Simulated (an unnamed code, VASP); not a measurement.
## Two plane-wave programs on Co

File INCAR:

```
PREC     = Accurate       # precision mode
ENCUT    = 520            # plane-wave cutoff, eV
EDIFF    = 1E-6           # SCF threshold, eV
ISMEAR   = 0              # smearing method
SIGMA    = 0.03           # smearing width, eV
LREAL    = F              # projectors in reciprocal space
LASPH    = T              # aspherical terms in the spheres
NELM     = 150            # most SCF steps
ALGO     = Normal         # electronic algorithm
ISIF     = 2              # what is computed and relaxed
LWAVE    = F              # write WAVECAR
LCHARG   = F              # write CHGCAR
ISPIN    = 2              # spin polarisation
MAGMOM   = 1.69 1.69      # initial moments
LORBIT   = 11             # projections on sites
LMAXMIX  = 4              # l up to which the mixer works
GGA      = PE             # functional
NBANDS   = 20             # bands
```

Contents of KPOINTS:

```
regular mesh
0
Gamma
  14 14 8
```

The input POSCAR:

```
Co
1.0
    2.4935221926      0.0000000000      0.0000000000
   -1.2467610963      2.1594535637      0.0000000000
    0.0000000000      0.0000000000      4.0277844638
Co
2
Direct
    0.3333333333      0.6666666667      0.2500000000
    0.6666666667      0.3333333333      0.7500000000
```

Input for the unnamed code:

```yaml
crystal:
  lattice:
    - [2.4935221926, 0.0, 0.0]
    - [-1.2467610963, 2.1594535637, 0.0]
    - [0.0, 0.0, 4.0277844638]
  atoms:
    - { symbol: Co, position: [0.3333333333, 0.6666666667, 0.25], spin: 1.69 }
    - { symbol: Co, position: [0.6666666667, 0.3333333333, 0.75], spin: 1.69 }
hamiltonian:
  xc: pbe
  pseudopotentials:
    kind: paw
    paw:
      Co: "pseudopotentials/Co.paw"
basis:
  ecutwfc: 420
  fft_grid_basis: typed
kpoints:
  mp_grid: { grid: [14, 14, 8], shift: [0, 0, 0] }
magnetization:
  spin_polarized: true
scf:
  occupations: { method: gaussian, width: 0.03 }
  lower_state_search: "off"
output:
  stress: true
```

Alike in both runs: task single point; functional PBE; k mesh 14 × 14 × 8; occupations gaussian, width 0.03 eV; collinear spin.

|  | VASP | unnamed code |
| --- | --- | --- |
| version | VASP 6.6.1 | unnamed code |
| potentials or method | VASP PAW PBE potentials, release 64 (Co) | plane waves (420 eV) with PAW, scalar-relativistic |
| plane-wave cutoff (eV) | 520 | 420 |
| valence electrons in the cell | 18 | 34 |

VASP gave:

- pressure (GPa): -1.0
- traceless stress, the component that is largest in VASP (GPa): 0.08
- net moment per atom (μB): 1.57
- size of the moment on the site where the two differ most (μB): 1.59

Q: Which values does the unnamed code return?

A: Pressure (GPa): -0.1; traceless stress, the component that is largest in VASP (GPa): -0.14; net moment per atom (μB): 1.59; size of the moment on the site where the two differ most (μB): 1.67.

Site moments also hang on the region over which each program counts them. VASP's potentials hold 18 valence electrons a cell and the unnamed code's 34, so a difference there can come from the potentials and not from the codes.

How long it took:

- unnamed code: 21 s of wall time on 1 thread of an Intel Xeon Platinum 8259CL (Skylake/Cascade Lake), started by `dft run input.yaml --threads 1 --pin off --max-ram 3584MiB --backend cpu --events-out ev --progress --plain --runs-dir out`.

Each time is that of a single run on a host shared with other jobs, which can slow it. A time includes anything else that the run computed. The unnamed code was a development build.
